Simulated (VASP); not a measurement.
Input of a VASP 6.6.1 run:

The input POSCAR:

```
Fe
1.0
    0.0000000000      2.4059651392      2.4059651392
    2.4059651392      0.0000000000      2.4059651392
    2.4059651392      2.4059651392      0.0000000000
Fe
2
Direct
    0.1250000000      0.1250000000      0.1250000000
    0.8750000000      0.8750000000      0.8750000000
```

File INCAR.step1:

```
SYSTEM = Fe
PREC     = Accurate       ! precision mode
ENCUT    = 520            ! plane-wave cutoff, eV
ISMEAR   = -1             ! smearing method
SIGMA    = 0.1            ! smearing width, eV
LREAL    = .FALSE.        ! projectors in reciprocal space
LASPH    = .TRUE.         ! aspherical terms in the spheres
NELM     = 80             ! most SCF steps
NBANDS   = 15             ! bands
GGA      = PE             ! functional
ALGO     = Normal         ! electronic algorithm
EDIFF    = 1E-4           ! SCF threshold, eV
LWAVE    = .TRUE.         ! write WAVECAR
LCHARG   = .FALSE.        ! write CHGCAR
```

File INCAR.step2:

```
SYSTEM = Fe
PREC     = Accurate       ! precision mode
ENCUT    = 520            ! plane-wave cutoff, eV
EDIFF    = 1E-6           ! SCF threshold, eV
ISMEAR   = -1             ! smearing method
SIGMA    = 0.1            ! smearing width, eV
LREAL    = .FALSE.        ! projectors in reciprocal space
LASPH    = .TRUE.         ! aspherical terms in the spheres
NELM     = 80             ! most SCF steps
ALGO     = Normal         ! electronic algorithm
ISIF     = 2              ! what is computed and relaxed
LWAVE    = .FALSE.        ! write WAVECAR
LCHARG   = .TRUE.         ! write CHGCAR
METAGGA  = R2SCAN         ! meta-GGA
LMIXTAU  = .TRUE.       
LELF     = .TRUE.         ! ELF
LVHAR    = .TRUE.       
NBANDS   = 15             ! bands
ISTART   = 1
```

The input KPOINTS:

```
Automatic mesh
0
G
  18 18 18
  0 0 0
```

Potentials or basis: VASP PAW PBE potentials, release 64 (Fe).

Run with:

```sh
$ cat potpaw_PBE.64/Fe/POTCAR > POTCAR
$ cp INCAR.step1 INCAR
$ mpirun -np 1 vasp_std > vasp.out
$ cp INCAR.step2 INCAR
$ mpirun -np 1 vasp_std > vasp.out
```

Q: What does it give for the band gap on the k mesh?

A: Zero (band 8 reaches 4.18 eV, above the bottom of band 9 at 3.42 eV).

Q: Predict the pressure.

A: -1.0 GPa.

Caveat: the PAW data sets were made with another functional, which shifts forces and pressure a little; the run has no spin polarisation. Spin polarisation is off, so any magnetic state and its effect on volume and gap are missing.

Time and hardware: the r2SCAN single point behind this (2 atoms in its input) took 3.3 min (wall time) on one MPI rank of Intel Xeon 6975P-C (Granite Rapids). The host was shared with other jobs.
